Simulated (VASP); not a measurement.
A run of VASP 6.6.1 is set up as follows.

INCAR

```
PREC = Accurate ; ENCUT = 520
EDIFF = 1E-7 ; ISMEAR = 0
SIGMA = 0.15 ; LREAL = F
LASPH = T ; NELM = 60
ALGO = Fast ; ISIF = 2
LWAVE = F ; LCHARG = F
GGA = PE ; NBANDS = 12
```

KPOINTS

```
Automatic mesh
0
Gamma
  24 24 24
```

POSCAR

```
Cr
1.0
   -1.5573060000      1.5573060000      1.4996280000
    1.5573060000     -1.5573060000      1.4996280000
    1.5573060000      1.5573060000     -1.4996280000
Cr
1
Direct
    0.0000000000      0.0000000000      0.0000000000
```

Potentials or basis: VASP PAW PBE potentials, release 64 (Cr_pv).

The run is started by

```sh
$ cat potpaw_PBE.64/Cr_pv/POTCAR > POTCAR
$ mpirun -np 1 vasp_std > vasp.out
```

Estimate the pressure.

-36.1 GPa.

What does it give for the band gap on the k mesh?

Zero (band 6 reaches 9.73 eV, above the bottom of band 7 at 7.37 eV).

Stress tensor (GPa, compression positive):
```
-38.56   0.00   0.00
  0.00 -38.56   0.00
  0.00   0.00 -31.07
```

Caveat: the cell differs from its parent crystal (strain +0.080 along x and y, +0.040 along z); the run has no spin polarisation. Spin polarisation is off, so any magnetic state and its effect on volume and gap are missing.

Cost: the PBE single point behind this took 80 s of wall time on one MPI rank of Intel Xeon Platinum 8559C (Emerald Rapids). The host was shared with other jobs.
